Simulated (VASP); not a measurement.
LuBi:

```xyz
2
Lattice="0.0000 3.1020 3.1020 3.1020 0.0000 3.1020 3.1020 3.1020 0.0000" Properties=species:S:1:pos:R:3 pbc="T T T"
Lu    3.1020    3.1020    3.1020
Bi    0.0000    0.0000    0.0000
```

- Program: VASP 6.6.1
- Task: relaxation of volume and atoms at fixed shape
- Functional: PBEsol
- Potentials or basis: VASP PAW PBE potentials, release 64 (Lu, Bi_d)
- Cutoff: 600 eV
- k mesh: 6 × 6 × 6
- Occupations: methfessel-paxton, width 0.05 eV
- Spin: no spin polarisation

At the start: pressure -1.7 GPa; volume 29.85 Å³/atom.

Q: How do energy, volume and symmetry change on relaxing?

A: Over 3 steps the energy falls by 4.7 meV/atom and the volume is 28.97 Å³/atom (-2.9 %); space group Fm-3m (No. 225, to 0.1 Å) before and after.

The path:
```tsv
step	energy change (eV)	largest force (eV/Å)	pressure (GPa)	volume (Å³)
1	0.0000	0.0000	-1.67	59.70
2	-0.0067	0.0000	0.98	57.04
3	-0.0094	0.0000	0.06	57.94
```

Final structure:
```yaml
crystal:
  lattice:
    - [0.00000, 3.07129, 3.07129]
    - [3.07129, 0.00000, 3.07129]
    - [3.07129, 3.07129, 0.00000]
  atoms:
    - { symbol: Lu, position: [0.50000, 0.50000, 0.50000] }
    - { symbol: Bi, position: [0.00000, 0.00000, 0.00000] }
```

Caveat: the PAW data sets were made with another functional, which shifts forces and pressure a little.

The PBEsol cell relaxation behind this (2 atoms in its input) took 90 s of wall time on one MPI rank of Intel Xeon 8481C. Launch command: `mpirun -np 1 vasp_std > vasp.out`. The host was shared, so the time is rough.
